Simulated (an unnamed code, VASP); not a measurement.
**YLuN2: VASP beside the unnamed code**

POSCAR

```
YLuN2
1.0
    3.3745996195      0.0000000000      0.0000000000
    0.0000000000      3.3745996195      0.0000000000
    0.0000000000      0.0000000000      4.7701597572
Y N Lu
1 2 1
Direct
    0.0000000000      0.0000000000      0.0000000000
    0.0000000000      0.0000000000      0.5000000000
    0.5000000000      0.5000000000      0.0000000000
    0.5000000000      0.5000000000      0.5000000000
```

The input INCAR.step1:

```
SYSTEM = YLuN2
PREC = Accurate
ENCUT = 520
ISMEAR = -1
SIGMA = 0.02
LREAL = .False.
LASPH = .True.
NELM = 60
NBANDS = 31
GGA = PE
ALGO = Normal
EDIFF = 1E-4
LWAVE = .True.
LCHARG = .False.
```

The input INCAR.step2:

```
SYSTEM = YLuN2
PREC = Accurate
ENCUT = 520
EDIFF = 1E-7
ISMEAR = -1
SIGMA = 0.02
LREAL = .False.
LASPH = .True.
NELM = 60
ALGO = Normal
ISIF = 2
LWAVE = .False.
LCHARG = .False.
METAGGA = R2SCAN
LMIXTAU = .True.
NBANDS = 31
ISTART = 1
```

The input KPOINTS:

```
regular mesh
0
Gamma
  6 6 4
  0 0 0
```

Input for the unnamed code:

```yaml
crystal:
  lattice:
    - [3.3745996195, 0.0, 0.0]
    - [0.0, 3.3745996195, 0.0]
    - [0.0, 0.0, 4.7701597572]
  atoms:
    - { symbol: "Y", position: [0.0, 0.0, 0.0] }
    - { symbol: "N", position: [0.0, 0.0, 0.5] }
    - { symbol: Lu, position: [0.5, 0.5, 0.5] }
    - { symbol: "N", position: [0.5, 0.5, 0.0] }
kpoints:
  mp_grid: { grid: [6, 6, 4] }
hamiltonian:
  xc: r2scan
scf:
  occupations: { method: fermi_dirac, width: 0.02 }
  n_extra_bands: 5
output:
  forces: true
  stress: true
  eigenvalues: true
```

Alike in both runs: task single point; functional r2SCAN; k mesh 6 × 6 × 4; occupations fermi-dirac, width 0.02 eV; no spin polarisation.

|  | VASP | unnamed code |
| --- | --- | --- |
| version | VASP 6.6.1 | unnamed code |
| potentials or method | VASP PAW PBE potentials, release 64 (Y_sv, N, Lu) | plane waves, PAW |
| plane-wave cutoff (eV) | 520 | 500 |
| valence electrons in the cell | 46 | 46 |

The unnamed code gave:

| Item | Value |
| --- | --- |
| pressure (GPa) | 5.8 |

Task: Which values does VASP return?

Result: Pressure (GPa): 6.5.

VASP's potentials were made for PBE, not for r2SCAN.

Spin-orbit coupling is off throughout.

Run times:

|  | VASP | unnamed code |
| --- | --- | --- |
| wall time | not given | 4.8 s |
| run on | 1 core | 2 threads |
| processor | AMD EPYC 7R43 (Zen 3) | Arm Neoverse V1 |
| launch command | `mpirun -np 1 vasp_std > vasp.out` | `dft run input.yaml --threads 2 --pin off --max-ram 2764MiB --backend cpu --events-out ev --progress --plain --runs-dir out` |

Each time is that of a single run on a shared host, so it is rough. A run may also have computed things that aren't shown. The unnamed code was a development build.
